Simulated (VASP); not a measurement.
# SiO2 (P4_12_12) in VASP: a series of runs

SiO2 is run at these levels: PBE; tasks: single point.

Everything below comes from runs of VASP 6.6.1. Logs are shortened: lines on timing, memory, paths and dates and some standing lists are left out, and cuts for length are marked.

## 1. The cell of the first run

Symmetry: P4_12_12, No. 92, tetragonal system. The conventional cell has a = 5.070 Å, b = 5.070 Å, c = 7.062 Å, α = 90.00°, β = 90.00°, γ = 90.00°. Si (site symmetry 2) has 4 O at 1.62 to 1.63 Å within 2.2 Å. Within 2.2 Å of O (site symmetry 1) lie 2 Si at 1.62 to 1.63 Å.

## 2. Single point, PBE (15.13 Å³/atom)

Input file INCAR:

```
SYSTEM = SiO2
PREC = Accurate ; ENCUT = 520
EDIFF = 1E-6 ; ISMEAR = -1
SIGMA = 0.02 ; LREAL = .False.
LASPH = .True. ; NELM = 80
ALGO = Normal ; ISIF = 2
LWAVE = .False. ; LCHARG = .False.
GGA = PE ; NBANDS = 44
```

Input file KPOINTS:

```
regular mesh
0
Gamma
  6 6 5
  0 0 0
```

Input file POSCAR:

```
SiO2
1.0
    5.0702286821      0.0000000000      0.0000000000
    0.0000000000      5.0702286821      0.0000000000
    0.0000000000      0.0000000000      7.0615325242
Si O
4 8
Direct
    0.2957205543      0.2957205543      0.0000000000
    0.2042794457      0.7957205543      0.2500000000
    0.7042794457      0.7042794457      0.5000000000
    0.7957205543      0.2042794457      0.7500000000
    0.2405737445      0.0972255348      0.1762758562
    0.4027744652      0.7405737445      0.4262758562
    0.7594262555      0.9027744652      0.6762758562
    0.5972255348      0.2594262555      0.9262758562
    0.7405737445      0.4027744652      0.5737241438
    0.9027744652      0.7594262555      0.3237241438
    0.2594262555      0.5972255348      0.0737241438
    0.0972255348      0.2405737445      0.8237241438
```

Potentials or basis: VASP PAW PBE potentials, release 64 (Si, O).

On the command line:

```bash
> cat potpaw_PBE.64/Si/POTCAR potpaw_PBE.64/O/POTCAR > POTCAR
> mpirun -np 1 vasp_std > vasp.out
```

OUTCAR:

```text
SYSTEM = SiO2
   PREC = Accurate
   ENCUT = 520
   EDIFF = 1E-6
   ISMEAR = -1
   LREAL = .False.
   LASPH = .True.
   NELM = 80
   ISIF = 2
   GGA = PE

 ion  position               nearest neighbor table
   1  0.296  0.296  0.000-   5 1.62  12 1.62  11 1.63   8 1.63   2 3.12   4 3.12   2 3.12   4 3.12

   2  0.204  0.796  0.250-   6 1.62  11 1.62  10 1.63   5 1.63   1 3.12   3 3.12   1 3.12   3 3.12

   3  0.704  0.704  0.500-   7 1.62  10 1.62   9 1.63   6 1.63   2 3.12   4 3.12   4 3.12   2 3.12

   4  0.796  0.204  0.750-   8 1.62   9 1.62   7 1.63  12 1.63   1 3.12   3 3.12   3 3.12   1 3.12

   5  0.241  0.097  0.176-   1 1.62   2 1.63
   6  0.403  0.741  0.426-   2 1.62   3 1.63
   7  0.759  0.903  0.676-   3 1.62   4 1.63
   8  0.597  0.259  0.926-   4 1.62   1 1.63
   9  0.741  0.403  0.574-   4 1.62   3 1.63
  10  0.903  0.759  0.324-   3 1.62   2 1.63
  11  0.259  0.597  0.074-   2 1.62   1 1.63
  12  0.097  0.241  0.824-   1 1.62   4 1.63

  LATTYP: Found a simple tetragonal cell.
 ALAT       =     5.0702286821
 C/A-ratio  =     1.3927443843

  Lattice vectors:

 A1 = (   5.0702286821,   0.0000000000,   0.0000000000)
 A2 = (   0.0000000000,   5.0702286821,   0.0000000000)
 A3 = (   0.0000000000,   0.0000000000,   7.0615325242)

Analysis of symmetry for initial positions (statically):
=====================================================================
 Subroutine PRICEL returns:
 Original cell was already a primitive cell.

 Routine SETGRP: Setting up the symmetry group for a
 simple tetragonal supercell.

 Subroutine GETGRP returns: Found  8 space group operations
 (whereof  2 operations were pure point group operations)
 out of a pool of 16 trial point group operations.

The static configuration has the point symmetry C_2 .
 The point group associated with its full space group is D_4 .

Analysis of symmetry for dynamics (positions and initial velocities):
=====================================================================
 Subroutine PRICEL returns:
 Original cell was already a primitive cell.

 Routine SETGRP: Setting up the symmetry group for a
 simple tetragonal supercell.

 Subroutine GETGRP returns: Found  8 space group operations
 (whereof  2 operations were pure point group operations)
 out of a pool of 16 trial point group operations.

The dynamic configuration has the point symmetry C_2 .
[... 124 lines left out ...]
   IBRION =     -1    ionic relax: 0-MD 1-quasi-New 2-CG
   NFREE  =      0    steps in history (QN), initial steepest desc. (CG)
   ISIF   =      2    stress and relaxation
   ISYM   =      2    0-nonsym 1-usesym 2-fastsym
   POTIM  = 0.5000    time-step for ionic-motion
   TEBEG  =    0.0;   TEEND  =   0.0 temperature during run
   PSTRESS=    0.0 pullay stress
   NELECT =      64.0000    total number of electrons
   NUPDOWN=      -1.0000    fix difference up-down
   EMIN   =  10.00;   EMAX   =-10.00  energy-range for DOS
   EFERMI =   0.00;   METHOD = LEGACY
   ISMEAR =    -1;   SIGMA  =   0.02  broadening in eV -4-tet -1-fermi 0-gaus
   EFERMI_NEDOS =   21; number of points for ismear=-14 and -15
   IALGO  =     38    algorithm
   IMIX   =      4    mixing-type and parameters
     AMIX     =   0.40;   BMIX     =  1.00
     AMIX_MAG =   1.60;   BMIX_MAG =  1.00
  volume/ion in A,a.u.               =      15.13       102.09
  Fermi-wavevector in a.u.,A,eV,Ry     =   1.156512  2.185491 18.198064  1.337520
  Thomas-Fermi vector in A             =   2.293132
   LORBIT       =      0    0 simple, 1 ext, 2 COOP (PROOUT), +10 PAW based schemes
   GGA     = PE    functional components
   LHFCALC =     F    Hartree Fock is set to
   AEXX    =    0.0000 exact exchange contribution
   IVDW    =     0    specifies the selected vdW correction
   LEPSILON=     F    determine dielectric tensor
   LRPA    =     F    only Hartree local field effects (RPA)
 non-spin polarized calculation
  energy-cutoff  :      520.00
  volume of cell :      181.53
 maximum number of plane-waves:      4926
 NGX is ok and might be reduce to    40

 number of electron      64.0000008 magnetization

 Free energy of the ion-electron system (eV)
  ---------------------------------------------------
  ext. energy  EPLUGINS =         0.00000000
  ---------------------------------------------------
  free energy    TOTEN  =       -94.94803100 eV

  energy without entropy =      -94.94803100  energy(sigma->0) =      -94.94803100

 E-fermi :   0.2083     XC(G=0):  -8.1597

 val. band max:       -0.2269486641   @ k =   0.0000   0.0000   0.0000
 cond. band min:       5.2986163963   @ k =   0.0000   0.0000   0.0000
 fundamental gap:      5.5255650604
 Fermi energy:         0.2083030773

 k-point     1 :       0.0000    0.0000    0.0000
  band No.  band energies     occupation
      1     -19.5533      2.00000
      2     -18.6874      2.00000
      3     -18.6874      2.00000
      4     -17.5619      2.00000
      5     -17.5340      2.00000
      6     -17.5336      2.00000
[... 1117 lines left out ...]
     43      11.0327      0.00000
     44      11.0340      0.00000

 [... further k-points ...]
[... 5 lines left out ...]
  --------------------------------------------------------------------------------------
  -------------------------------------------------------------------------------------
  Total        0.2442159      0.2442159      0.2997298      0.0000000     -0.0000000      0.0000000
  in kB        2.1554127      2.1554127      2.6453703      0.0000000     -0.0000000      0.0000000
  external PRESSURE =       2.3187319 kB  Pullay stress =       0.0000000 kB

 VOLUME and BASIS-vectors are now :
 -----------------------------------------------------------------------------
  energy-cutoff  :      520.00
  volume of cell :      181.53
      direct lattice vectors                 reciprocal lattice vectors
     5.070228682  0.000000000  0.000000000     0.197229763  0.000000000  0.000000000
     0.000000000  5.070228682  0.000000000     0.000000000  0.197229763  0.000000000
     0.000000000  0.000000000  7.061532524     0.000000000  0.000000000  0.141612320

 POSITION                                       TOTAL-FORCE (eV/Angst)
 -----------------------------------------------------------------------------------
      1.49937      1.49937      0.00000         0.018950      0.018950      0.000000
      1.03574      4.03449      1.76538        -0.018950      0.018950      0.000000
      3.57086      3.57086      3.53077        -0.018950     -0.018950      0.000000
      4.03449      1.03574      5.29615         0.018950     -0.018950      0.000000
      1.21976      0.49296      1.24478        -0.003574     -0.004083     -0.008693
      2.04216      3.75488      3.01016         0.004083     -0.003574     -0.008693
      3.85046      4.57727      4.77554         0.003574      0.004083     -0.008693
      3.02807      1.31535      6.54093        -0.004083      0.003574     -0.008693
      3.75488      2.04216      4.05137        -0.003574      0.004083      0.008693
      4.57727      3.85046      2.28599         0.004083      0.003574      0.008693
      1.31535      3.02807      0.52061         0.003574     -0.004083      0.008693
      0.49296      1.21976      5.81675        -0.004083     -0.003574      0.008693
 -----------------------------------------------------------------------------------
    total drift:                               -0.000000      0.000000      0.000000

  FREE ENERGIE OF THE ION-ELECTRON SYSTEM (eV)
  ---------------------------------------------------
  free  energy   TOTEN  =       -94.9480310003 eV

  energy  without entropy=      -94.9480310003  energy(sigma->0) =      -94.94803100
```

OSZICAR:

```text
N       E                     dE             d eps       ncg     rms          rms(c)
DAV:   1     0.418040852812E+03    0.41804E+03   -0.32630E+04  2640   0.132E+03
DAV:   2    -0.738694896886E+02   -0.49191E+03   -0.47797E+03  3364   0.311E+02
DAV:   3    -0.107332358047E+03   -0.33463E+02   -0.33296E+02  3272   0.867E+01
DAV:   4    -0.107789608492E+03   -0.45725E+00   -0.45637E+00  3268   0.112E+01
DAV:   5    -0.107797955776E+03   -0.83473E-02   -0.83423E-02  3248   0.147E+00    0.288E+01
DAV:   6    -0.949148123561E+02    0.12883E+02   -0.50235E+01  3084   0.324E+01    0.135E+01
DAV:   7    -0.949432511019E+02   -0.28439E-01   -0.14323E+00  3148   0.499E+00    0.498E+00
DAV:   8    -0.949340918770E+02    0.91592E-02   -0.67636E-02  3236   0.162E+00    0.197E+00
DAV:   9    -0.949455493610E+02   -0.11457E-01   -0.40284E-02  2984   0.120E+00    0.371E-01
DAV:  10    -0.949481092181E+02   -0.25599E-02   -0.47628E-03  2884   0.323E-01    0.126E-01
DAV:  11    -0.949480151077E+02    0.94110E-04   -0.13656E-03  3240   0.189E-01    0.200E-02
DAV:  12    -0.949480264520E+02   -0.11344E-04   -0.33729E-05  3044   0.298E-02    0.196E-02
DAV:  13    -0.949480302800E+02   -0.38280E-05   -0.10215E-05  2788   0.160E-02    0.386E-03
DAV:  14    -0.949480310003E+02   -0.72031E-06   -0.39668E-07  2244   0.379E-03
   1 F= -.94948031E+02 E0= -.94948031E+02  d E =-.219769E-11
```

stdout:

```text
POSCAR found type information on POSCAR SiO
 POSCAR found :  2 types and      12 ions
 scaLAPACK will be used
 LDA part: xc-table for (Slater+PW92), standard interpolation
 POSCAR, INCAR and KPOINTS ok, starting setup
 FFT: planning ... GRIDC
 FFT: planning ... GRID_SOFT
 FFT: planning ... GRID
 WAVECAR not read
 entering main loop
```

Run time: 5.2 min. Hardware: 1 thread of Intel Xeon 6975P-C (Granite Rapids), shared host; peak memory 0.37 GiB.

What came out:

| Quantity | Value |
| --- | --- |
| Free energy | -94.9480 eV |
| Pressure | 0.2 GPa |
| Largest force | 0.027 eV/Å |
| Band gap on the k mesh | 5.53 eV |

Forces in eV/Å, atoms in the order of the input:
```
Si   0.019  0.019  0.000
Si  -0.019  0.019  0.000
Si  -0.019 -0.019  0.000
Si   0.019 -0.019  0.000
O   -0.004 -0.004 -0.009
O    0.004 -0.004 -0.009
O    0.004  0.004 -0.009
O   -0.004  0.004 -0.009
O   -0.004  0.004  0.009
O    0.004  0.004  0.009
O    0.004 -0.004  0.009
O   -0.004 -0.004  0.009
```

A k mesh can miss the band edges.

## 3. Single point, PBE (z stretched by +2 %, then relaxed in part)

Input file INCAR:

```
ALGO = Normal
EDIFF = 1E-6
ENCUT = 600
GGA = PE
GGA_COMPAT = False
ISIF = 2
ISMEAR = -1
LASPH = True
LCHARG = False
LREAL = False
LWAVE = False
NBANDS = 44
NELM = 120
PREC = Accurate
SIGMA = 0.02
```

Input file KPOINTS:

```
k-points
0
Gamma
  6 6 5
```

Input file POSCAR:

```
SiO2
1.0
    4.9727000000      0.0000000000      0.0000000000
    0.0000000000      4.9727000000      0.0000000000
    0.0000000000      0.0000000000      7.0642140000
Si O
4 8
Direct
    0.3023931097      0.3023931097      0.0000000000
    0.1976068903      0.8023931097      0.2500000000
    0.6976068903      0.6976068903      0.5000000000
    0.8023931097      0.1976068903      0.7500000000
    0.2381818070      0.1116801635      0.1813491152
    0.3883198365      0.7381818070      0.4313491152
    0.7618181930      0.8883198365      0.6813491152
    0.6116801635      0.2618181930      0.9313491152
    0.7381818070      0.3883198365      0.5686508848
    0.8883198365      0.7618181930      0.3186508848
    0.2618181930      0.6116801635      0.0686508848
    0.1116801635      0.2381818070      0.8186508848
```

Potentials or basis: VASP PAW PBE potentials, release 64 (Si, O).

On the command line:

```bash
> cat potpaw_PBE.64/Si/POTCAR potpaw_PBE.64/O/POTCAR > POTCAR
> mpirun -np 1 vasp_std > vasp.out
```

OUTCAR:

```text
EDIFF = 1E-6
   ENCUT = 600
   GGA = PE
   ISIF = 2
   ISMEAR = -1
   LASPH = True
   LREAL = False
   NELM = 120
   PREC = Accurate

 ion  position               nearest neighbor table
   1  0.302  0.302  0.000-   8 1.63  11 1.63   5 1.63  12 1.63   2 3.09   4 3.09   2 3.09   4 3.09

   2  0.198  0.802  0.250-   5 1.63  10 1.63   6 1.63  11 1.63   1 3.09   3 3.09   1 3.09   3 3.09

   3  0.698  0.698  0.500-   6 1.63   9 1.63   7 1.63  10 1.63   2 3.09   4 3.09   4 3.09   2 3.09

[... 1362 lines left out ...]
  external PRESSURE =       7.7120461 kB  Pullay stress =       0.0000000 kB

 VOLUME and BASIS-vectors are now :
 -----------------------------------------------------------------------------
  energy-cutoff  :      600.00
  volume of cell :      174.68
      direct lattice vectors                 reciprocal lattice vectors
     4.972700000  0.000000000  0.000000000     0.201097995  0.000000000  0.000000000
     0.000000000  4.972700000  0.000000000     0.000000000  0.201097995  0.000000000
     0.000000000  0.000000000  7.064214000     0.000000000  0.000000000  0.141558565

 POSITION                                       TOTAL-FORCE (eV/Angst)
 -----------------------------------------------------------------------------------
      1.50371      1.50371      0.00000         0.021032      0.021032      0.000000
      0.98264      3.99006      1.76605        -0.021032      0.021032      0.000000
      3.46899      3.46899      3.53211        -0.021032     -0.021032      0.000000
      3.99006      0.98264      5.29816         0.021032     -0.021032      0.000000
      1.18441      0.55535      1.28109        -0.002686     -0.012644     -0.002596
      1.93100      3.67076      3.04714         0.012644     -0.002686     -0.002596
      3.78829      4.41735      4.81320         0.002686      0.012644     -0.002596
      3.04170      1.30194      6.57925        -0.012644      0.002686     -0.002596
      3.67076      1.93100      4.01707        -0.002686      0.012644      0.002596
      4.41735      3.78829      2.25102         0.012644      0.002686      0.002596
      1.30194      3.04170      0.48496         0.002686     -0.012644      0.002596
      0.55535      1.18441      5.78313        -0.012644     -0.002686      0.002596
 -----------------------------------------------------------------------------------
    total drift:                               -0.000000      0.000000      0.000000

  FREE ENERGIE OF THE ION-ELECTRON SYSTEM (eV)
  ---------------------------------------------------
  free  energy   TOTEN  =       -94.9352417092 eV

  energy  without entropy=      -94.9352417092  energy(sigma->0) =      -94.93524171
```

OSZICAR:

```text
N       E                     dE             d eps       ncg     rms          rms(c)
DAV:   1     0.438701766840E+03    0.43870E+03   -0.35398E+04  2640   0.148E+03
DAV:   2    -0.727925578990E+02   -0.51149E+03   -0.49616E+03  3380   0.327E+02
DAV:   3    -0.107140144916E+03   -0.34348E+02   -0.34182E+02  3232   0.890E+01
DAV:   4    -0.107605996256E+03   -0.46585E+00   -0.46494E+00  3272   0.114E+01
DAV:   5    -0.107614362611E+03   -0.83664E-02   -0.83609E-02  3236   0.149E+00    0.288E+01
DAV:   6    -0.949006894807E+02    0.12714E+02   -0.49408E+01  3092   0.323E+01    0.136E+01
DAV:   7    -0.949272727900E+02   -0.26583E-01   -0.14003E+00  3136   0.502E+00    0.500E+00
DAV:   8    -0.949199697497E+02    0.73030E-02   -0.66718E-02  3276   0.165E+00    0.197E+00
DAV:   9    -0.949328431983E+02   -0.12873E-01   -0.39113E-02  2948   0.121E+00    0.366E-01
DAV:  10    -0.949352989585E+02   -0.24558E-02   -0.47755E-03  2912   0.329E-01    0.123E-01
DAV:  11    -0.949352249267E+02    0.74032E-04   -0.12455E-03  3208   0.183E-01    0.162E-02
DAV:  12    -0.949352372777E+02   -0.12351E-04   -0.33631E-05  3084   0.290E-02    0.181E-02
DAV:  13    -0.949352408180E+02   -0.35404E-05   -0.10321E-05  2972   0.162E-02    0.436E-03
DAV:  14    -0.949352417092E+02   -0.89115E-06   -0.54344E-07  2184   0.443E-03
   1 F= -.94935242E+02 E0= -.94935242E+02  d E =-.225472E-12
```

Wall time 3.9 min (1 thread of Oxide Virtual Turin-like, shared host); peak memory 0.36 GiB.

What came out:

| Item | Value |
| --- | --- |
| Free energy | -94.9352 eV |
| Pressure | 0.8 GPa |
| Largest force | 0.030 eV/Å |
| Band gap on the k mesh | 5.61 eV |

Forces in eV/Å, atoms in the order of the input:
```
Si   0.021  0.021  0.000
Si  -0.021  0.021  0.000
Si  -0.021 -0.021  0.000
Si   0.021 -0.021  0.000
O   -0.003 -0.013 -0.003
O    0.013 -0.003 -0.003
O    0.003  0.013 -0.003
O   -0.013  0.003 -0.003
O   -0.003  0.013  0.003
O    0.013  0.003  0.003
O    0.003 -0.013  0.003
O   -0.013 -0.003  0.003
```

Caveat: the cell differs from its parent crystal (z stretched by +2 %, then relaxed in part).
